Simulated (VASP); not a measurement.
# Ca3As (P6/mmm) in VASP: single point with PBE

Aim: the single point of Ca3As with PBE.

Everything below comes from runs of VASP 6.6.1. Logs are shortened: lines on timing, memory, paths and dates and some standing lists are left out, and cuts for length are marked.

### Step 1. The cell of the first run

The structure is hexagonal, space group P6/mmm (No. 191). The conventional cell has a = 5.447 Å, b = 5.447 Å, c = 5.635 Å, α = 90.00°, β = 90.00°, γ = 120.00°. Ca (site symmetry -6m2) has 9 Ca at 3.14 to 4.22 Å and 3 As at 3.14 Å within 4.3 Å. Ca (site symmetry 6/mmm) has 2 As at 2.82 Å within 3.7 Å. Within 3.7 Å of As (site symmetry 6/mmm) lie 8 Ca at 2.82 to 3.14 Å.

The cell was generated, and may not be a known phase.

### Step 2. Single point, PBE

Input file INCAR:

```
  ALGO = Normal
  EDIFF = 1E-6
  ENCUT = 500
  GGA = PE
  GGA_COMPAT = False
  ISIF = 2
  ISMEAR = 0
  LASPH = True
  LCHARG = False
  LREAL = False
  LWAVE = False
  NBANDS = 26
  NELM = 120
  PREC = Accurate
  SIGMA = 0.2
```

Input file KPOINTS:

```
k-points
0
Gamma
  5 5 4
```

Input file POSCAR:

```
Ca3As
1.0
    5.4465802322      0.0000000000      0.0000000000
   -2.7232901161      4.7168768448      0.0000000000
    0.0000000000      0.0000000000      5.6353262759
Ca As
3 1
Direct
    0.3333333333      0.6666666667      0.0000000000
    0.6666666667      0.3333333333      0.0000000000
    0.0000000000      0.0000000000      0.5000000000
    0.0000000000      0.0000000000      0.0000000000
```

Potentials or basis: VASP PAW PBE potentials, release 64 (Ca_sv, As).

Run with:

```sh
> cat potpaw_PBE.64/Ca_sv/POTCAR potpaw_PBE.64/As/POTCAR > POTCAR
> mpirun -np 1 vasp_std > vasp.out
```

OUTCAR:

```text
EDIFF = 1E-6
   ENCUT = 500
   GGA = PE
   ISIF = 2
   ISMEAR = 0
   LASPH = True
   LREAL = False
   NELM = 120
   PREC = Accurate

 ion  position               nearest neighbor table
   1  0.333  0.667  0.000-   2 3.14   2 3.14   2 3.14
   2  0.667  0.333  0.000-   1 3.14   1 3.14   1 3.14
   3  0.000  0.000  0.500-   4 2.82   4 2.82
   4  0.000  0.000  0.000-   3 2.82   3 2.82

  LATTYP: Found a hexagonal cell.
 ALAT       =     5.4465802322
 C/A-ratio  =     1.0346540463

  Lattice vectors:

 A1 = (   5.4465802322,   0.0000000000,   0.0000000000)
 A2 = (  -2.7232901161,   4.7168768448,   0.0000000000)
 A3 = (   0.0000000000,   0.0000000000,   5.6353262759)

Analysis of symmetry for initial positions (statically):
=====================================================================
 Subroutine PRICEL returns:
 Original cell was already a primitive cell.

 Routine SETGRP: Setting up the symmetry group for a
 hexagonal supercell.

 Subroutine GETGRP returns: Found 24 space group operations
 (whereof 24 operations were pure point group operations)
 out of a pool of 24 trial point group operations.

The static configuration has the point symmetry D_6h.

Analysis of symmetry for dynamics (positions and initial velocities):
=====================================================================
 Subroutine PRICEL returns:
 Original cell was already a primitive cell.

 Routine SETGRP: Setting up the symmetry group for a
 hexagonal supercell.

 Subroutine GETGRP returns: Found 24 space group operations
 (whereof 24 operations were pure point group operations)
 out of a pool of 24 trial point group operations.

The dynamic configuration has the point symmetry D_6h.

 Subroutine INISYM returns: Found 24 space group operations
 (whereof 24 operations are pure point group operations),
 and found     1 'primitive' translations

----------------------------------------------------------------------------------------

                                     Primitive cell

  volume of cell :     144.7763

  direct lattice vectors                    reciprocal lattice vectors
     5.446580232  0.000000000  0.000000000     0.183601445  0.106002344  0.000000000
    -2.723290116  4.716876845  0.000000000     0.000000000  0.212004687  0.000000000
     0.000000000  0.000000000  5.635326276     0.000000000  0.000000000  0.177452014

  length of vectors
     5.446580232  5.446580232  5.635326276     0.212004687  0.212004687  0.177452014

  position of ions in fractional coordinates (direct lattice)
     0.333333333  0.666666667  0.000000000
     0.666666667  0.333333333  0.000000000
     0.000000000  0.000000000  0.500000000
     0.000000000  0.000000000  0.000000000

  ion indices of the primitive-cell ions
   primitive index   ion index
                 1           1
                 2           2
                 3           3
                 4           4

----------------------------------------------------------------------------------------

 KPOINTS: k-points

Automatic generation of k-mesh.
 Grid dimensions read from file:
 generate k-points for:    5    5    4

 Generating k-lattice:

  Cartesian coordinates                     Fractional coordinates (reciprocal lattice)
     0.036720289  0.021200469  0.000000000     0.200000000 -0.000000000  0.000000000
     0.000000000  0.042400937  0.000000000     0.000000000  0.200000000  0.000000000
     0.000000000  0.000000000  0.044363004     0.000000000  0.000000000  0.250000000

  Length of vectors
     0.042400937  0.042400937  0.044363004

  Shift w.r.t. Gamma in fractional coordinates (k-lattice)
     0.000000000  0.000000000  0.000000000

 Subroutine IBZKPT returns following result:
 ===========================================

 Found     15 irreducible k-points:

 Following reciprocal coordinates:
            Coordinates               Weight
  0.000000  0.000000  0.000000      1.000000
  0.200000  0.000000  0.000000      6.000000
  0.400000 -0.000000  0.000000      6.000000
  0.200000  0.200000  0.000000      6.000000
  0.400000  0.200000  0.000000      6.000000
  0.000000  0.000000  0.250000      2.000000
  0.200000  0.000000  0.250000     12.000000
  0.400000 -0.000000  0.250000     12.000000
  0.200000  0.200000  0.250000     12.000000
  0.400000  0.200000  0.250000     12.000000
  0.000000  0.000000  0.500000      1.000000
  0.200000  0.000000  0.500000      6.000000
  0.400000 -0.000000  0.500000      6.000000
  0.200000  0.200000  0.500000      6.000000
  0.400000  0.200000  0.500000      6.000000
   k-points           NKPTS =     15   k-points in BZ     NKDIM =     15   number of bands    NBANDS=     26
   number of dos      NEDOS =    301   number of ions     NIONS =      4
   total plane-waves  NPLWV =  67200
   dimension x,y,z NGX =    40 NGY =   40 NGZ =   42
   dimension x,y,z NGXF=    80 NGYF=   80 NGZF=   84
   ions per type =               3   1
   NGX,Y,Z   is equivalent  to a cutoff of  12.21, 12.21, 12.39 a.u.
   NGXF,Y,Z  is equivalent  to a cutoff of  24.42, 24.42, 24.78 a.u.
 SYSTEM =  unknown system
   PREC   = accura    normal or accurate (medium, high low for compatibility)
   ISTART =      0    job   : 0-new  1-cont  2-samecut
   ICHARG =      2    charge: 1-file 2-atom 10-const
   ISPIN  =      1    spin polarized calculation?
   LNONCOLLINEAR =      F non collinear calculations
   LSORBIT =      F    spin-orbit coupling
   LASPH  =      T    aspherical Exc in radial PAW
   ENCUT  =  500.0 eV  36.75 Ry    6.06 a.u.   9.93  9.93 10.27*2*pi/ulx,y,z
   NELM   =    120;   NELMIN=  2; NELMDL= -5     # of ELM steps
   EDIFF  = 0.1E-05   stopping-criterion for ELM
   LREAL  =      F    real-space projection
   EDIFFG = 0.1E-04   stopping-criterion for IOM
   NSW    =      0    number of steps for IOM
   IBRION =     -1    ionic relax: 0-MD 1-quasi-New 2-CG
   NFREE  =      0    steps in history (QN), initial steepest desc. (CG)
   ISIF   =      2    stress and relaxation
   ISYM   =      2    0-nonsym 1-usesym 2-fastsym
   POTIM  = 0.5000    time-step for ionic-motion
   TEBEG  =    0.0;   TEEND  =   0.0 temperature during run
   PSTRESS=    0.0 pullay stress
   NELECT =      35.0000    total number of electrons
   NUPDOWN=      -1.0000    fix difference up-down
   EMIN   =  10.00;   EMAX   =-10.00  energy-range for DOS
   EFERMI =   0.00;   METHOD = LEGACY
   ISMEAR =     0;   SIGMA  =   0.20  broadening in eV -4-tet -1-fermi 0-gaus
   EFERMI_NEDOS =   21; number of points for ismear=-14 and -15
   IALGO  =     38    algorithm
   IMIX   =      4    mixing-type and parameters
     AMIX     =   0.40;   BMIX     =  1.00
     AMIX_MAG =   1.60;   BMIX_MAG =  1.00
  volume/ion in A,a.u.               =      36.19       244.25
  Fermi-wavevector in a.u.,A,eV,Ry     =   1.019839  1.927217 14.151037  1.040072
  Thomas-Fermi vector in A             =   2.153375
   LORBIT       =      0    0 simple, 1 ext, 2 COOP (PROOUT), +10 PAW based schemes
   GGA     = PE    functional components
   LHFCALC =     F    Hartree Fock is set to
   AEXX    =    0.0000 exact exchange contribution
   IVDW    =     0    specifies the selected vdW correction
   LEPSILON=     F    determine dielectric tensor
   LRPA    =     F    only Hartree local field effects (RPA)
 non-spin polarized calculation
 Gauss-broadening in eV      SIGMA  =   0.20
  energy-cutoff  :      500.00
  volume of cell :      144.78
 maximum number of plane-waves:      3690
 NGX is ok and might be reduce to    40
   NGX = 19   NGY = 19   NGZ = 21

 number of electron      34.9999997 magnetization

 Free energy of the ion-electron system (eV)
  ---------------------------------------------------
  ext. energy  EPLUGINS =         0.00000000
  ---------------------------------------------------
  free energy    TOTEN  =       -11.97603778 eV

  energy without entropy =      -11.92597825  energy(sigma->0) =      -11.95100802

 E-fermi :   2.5288     XC(G=0):  -7.9676

 val. band max:        2.4773069871   @ k =   0.2000   0.2000   0.2500
 cond. band min:       2.6090978506   @ k =   0.4000  -0.0000   0.5000
 fundamental gap:      0.1317908635
 Fermi energy:         2.5287938686

 k-point     1 :       0.0000    0.0000    0.0000
  band No.  band energies     occupation
      1     -39.8037      2.00000
      2     -39.7046      2.00000
      3     -39.2420      2.00000
      4     -20.9937      2.00000
      5     -20.9937      2.00000
      6     -20.7830      2.00000
[... 18 lines left out ...]
     25       4.9744      0.00000
     26       5.1206      0.00000

 k-point     2 :       0.2000    0.0000    0.0000
  band No.  band energies     occupation
      1     -39.7954      2.00000
      2     -39.7130      2.00000
      3     -39.2420      2.00000
      4     -21.0076      2.00000
      5     -20.9717      2.00000
      6     -20.7743      2.00000
[... 18 lines left out ...]
     25       4.9173      0.00000
     26       5.0924      0.00000

 k-point     3 :       0.4000   -0.0000    0.0000
  band No.  band energies     occupation
      1     -39.7762      2.00000
      2     -39.7324      2.00000
      3     -39.2420      2.00000
      4     -21.0282      2.00000
      5     -20.9269      2.00000
      6     -20.7542      2.00000
[... 18 lines left out ...]
     25       5.0210      0.00000
     26       5.4611      0.00000

 k-point     4 :       0.2000    0.2000    0.0000
  band No.  band energies     occupation
      1     -39.7810      2.00000
      2     -39.7276      2.00000
      3     -39.2420      2.00000
      4     -21.0319      2.00000
      5     -20.9238      2.00000
      6     -20.7592      2.00000
[... 18 lines left out ...]
     25       4.9243      0.00000
     26       5.6408      0.00000

 k-point     5 :       0.4000    0.2000    0.0000
  band No.  band energies     occupation
      1     -39.7645      2.00000
      2     -39.7441      2.00000
      3     -39.2420      2.00000
      4     -21.0475      2.00000
      5     -20.8712      2.00000
      6     -20.7616      2.00000
[... 18 lines left out ...]
     25       4.6240      0.00000
     26       5.7837      0.00000

 k-point     6 :       0.0000    0.0000    0.2500
  band No.  band energies     occupation
      1     -39.8036      2.00000
      2     -39.7046      2.00000
      3     -39.2421      2.00000
      4     -20.9936      2.00000
      5     -20.9936      2.00000
      6     -20.7827      2.00000
[... 18 lines left out ...]
     25       4.5443      0.00000
     26       5.2584      0.00000

 k-point     7 :       0.2000    0.0000    0.2500
  band No.  band energies     occupation
      1     -39.7954      2.00000
      2     -39.7130      2.00000
      3     -39.2421      2.00000
      4     -21.0075      2.00000
      5     -20.9717      2.00000
      6     -20.7744      2.00000
[... 18 lines left out ...]
     25       4.8418      0.00000
     26       5.2027      0.00000

 k-point     8 :       0.4000   -0.0000    0.2500
  band No.  band energies     occupation
      1     -39.7762      2.00000
      2     -39.7324      2.00000
      3     -39.2420      2.00000
      4     -21.0279      2.00000
      5     -20.9276      2.00000
      6     -20.7550      2.00000
[... 18 lines left out ...]
     25       5.0924      0.00000
     26       5.4555      0.00000

 k-point     9 :       0.2000    0.2000    0.2500
  band No.  band energies     occupation
      1     -39.7810      2.00000
      2     -39.7276      2.00000
      3     -39.2421      2.00000
      4     -21.0321      2.00000
      5     -20.9235      2.00000
      6     -20.7598      2.00000
[... 18 lines left out ...]
     25       5.1085      0.00000
     26       5.5954      0.00000

 k-point    10 :       0.4000    0.2000    0.2500
  band No.  band energies     occupation
      1     -39.7645      2.00000
      2     -39.7441      2.00000
      3     -39.2420      2.00000
      4     -21.0481      2.00000
      5     -20.8712      2.00000
      6     -20.7614      2.00000
[... 18 lines left out ...]
     25       4.9713      0.00000
     26       5.5127      0.00000

 k-point    11 :       0.0000    0.0000    0.5000
  band No.  band energies     occupation
      1     -39.8036      2.00000
      2     -39.7046      2.00000
      3     -39.2421      2.00000
      4     -20.9936      2.00000
      5     -20.9936      2.00000
      6     -20.7824      2.00000
[... 18 lines left out ...]
     25       4.7935      0.00000
     26       5.7039      0.00000

 k-point    12 :       0.2000    0.0000    0.5000
  band No.  band energies     occupation
      1     -39.7954      2.00000
      2     -39.7130      2.00000
      3     -39.2421      2.00000
      4     -21.0073      2.00000
      5     -20.9716      2.00000
      6     -20.7745      2.00000
[... 18 lines left out ...]
     25       4.9953      0.00000
     26       5.5319      0.00000

 k-point    13 :       0.4000   -0.0000    0.5000
  band No.  band energies     occupation
      1     -39.7762      2.00000
      2     -39.7324      2.00000
      3     -39.2421      2.00000
      4     -21.0276      2.00000
      5     -20.9283      2.00000
      6     -20.7558      2.00000
[... 18 lines left out ...]
     25       5.2600      0.00000
     26       5.3221      0.00000

 k-point    14 :       0.2000    0.2000    0.5000
  band No.  band energies     occupation
      1     -39.7810      2.00000
      2     -39.7276      2.00000
      3     -39.2421      2.00000
      4     -21.0324      2.00000
      5     -20.9233      2.00000
      6     -20.7604      2.00000
[... 18 lines left out ...]
     25       5.1513      0.00000
     26       5.2184      0.00000

 k-point    15 :       0.4000    0.2000    0.5000
  band No.  band energies     occupation
      1     -39.7645      2.00000
      2     -39.7441      2.00000
      3     -39.2421      2.00000
      4     -21.0487      2.00000
      5     -20.8713      2.00000
      6     -20.7612      2.00000
[... 18 lines left out ...]
     25       4.8828      0.00000
     26       5.0956      0.00000

------------------------ aborting loop because EDIFF is reached ----------------------------------------

  FORCE on cell =-STRESS in cart. coord.  units (eV):
  Direction    XX          YY          ZZ          XY          YZ          ZX
  --------------------------------------------------------------------------------------
  -------------------------------------------------------------------------------------
  Total        0.1441684      0.1441684      0.1238967      0.0000000      0.0000000      0.0000000
  in kB        1.5954502      1.5954502      1.3711114      0.0000000      0.0000000      0.0000000
  external PRESSURE =       1.5206706 kB  Pullay stress =       0.0000000 kB

 VOLUME and BASIS-vectors are now :
 -----------------------------------------------------------------------------
  energy-cutoff  :      500.00
  volume of cell :      144.78
      direct lattice vectors                 reciprocal lattice vectors
     5.446580232  0.000000000  0.000000000     0.183601445  0.106002344  0.000000000
    -2.723290116  4.716876845  0.000000000     0.000000000  0.212004687  0.000000000
     0.000000000  0.000000000  5.635326276     0.000000000  0.000000000  0.177452014

 POSITION                                       TOTAL-FORCE (eV/Angst)
 -----------------------------------------------------------------------------------
     -0.00000      3.14458      0.00000         0.000000     -0.000000      0.000000
      2.72329      1.57229      0.00000        -0.000000      0.000000      0.000000
      0.00000      0.00000      2.81766        -0.000000      0.000000      0.000000
      0.00000      0.00000      0.00000        -0.000000      0.000000      0.000000
 -----------------------------------------------------------------------------------
    total drift:                                0.000000     -0.000000      0.000000

  FREE ENERGIE OF THE ION-ELECTRON SYSTEM (eV)
  ---------------------------------------------------
  free  energy   TOTEN  =       -11.9760377818 eV

  energy  without entropy=      -11.9259782487  energy(sigma->0) =      -11.95100802
```

Run time: 57 s. Hardware: 1 thread of Intel Xeon 8481C, shared host; peak memory 0.26 GiB.

What came out:

```
Free energy            : -11.9760 eV
Pressure               : 0.2 GPa
Band gap on the k mesh : zero (an odd number of electrons rules out a gap without spin polarisation)
```

Levels at points of the mesh, in eV from the Fermi level:
```csv
k point,band 15,band 16,band 17,band 18,band 19,band 20
"(0.00, 0.00, 0.00)",-2.92,-2.21,-2.16,0.83,1.04,1.04
"(0.00, 0.00, 0.50)",-3.03,-3.03,-0.44,-0.36,0.75,0.75
```

The gap in the log of VASP goes by the Fermi energy; the results here count the filled bands.